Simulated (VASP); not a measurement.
Input of a VASP 6.6.1 run:

The input INCAR:

```
  PREC = Accurate
  ENCUT = 520
  EDIFF = 1E-7
  ISMEAR = -1
  SIGMA = 0.1
  LREAL = False
  LASPH = True
  NELM = 60
  ALGO = Normal
  ISIF = 2
  LWAVE = False
  LCHARG = False
  GGA = PS
  NBANDS = 18
```

The input KPOINTS:

```
Automatic mesh
0
Gamma
  7 7 5
```

Contents of POSCAR:

```
HgPd
1.0
    3.0196259993     -0.0231184027      0.0387643928
   -0.0231184027      2.9577131538     -0.0077528786
    0.0474187689     -0.0094857571      3.6824971161
Hg Pd
1 1
Direct
    0.0063600000      0.0032300000      0.0019500000
    0.5017300000      0.5048700000      0.5096400000
```

Potentials or basis: VASP PAW PBE potentials, release 64 (Hg, Pd).

Command:

```sh
$ cat potpaw_PBE.64/Hg/POTCAR potpaw_PBE.64/Pd/POTCAR > POTCAR
$ mpirun -np 1 vasp_std > vasp.out
```

Task: Estimate the largest force.

Result: 0.278 eV/Å.

Task: What does it give for the pressure?

Result: 6.3 GPa.

Stress tensor (GPa, compression positive):
```
 5.23  0.89 -2.48
 0.89  7.50  0.31
-2.48  0.31  6.19
```

Caveat: the PAW data sets were made with another functional, which shifts forces and pressure a little.

The PBEsol single point behind this (2 atoms in its input) took 18 s on one MPI rank of Intel Xeon 6975P-C (Granite Rapids). The host was shared with other jobs.
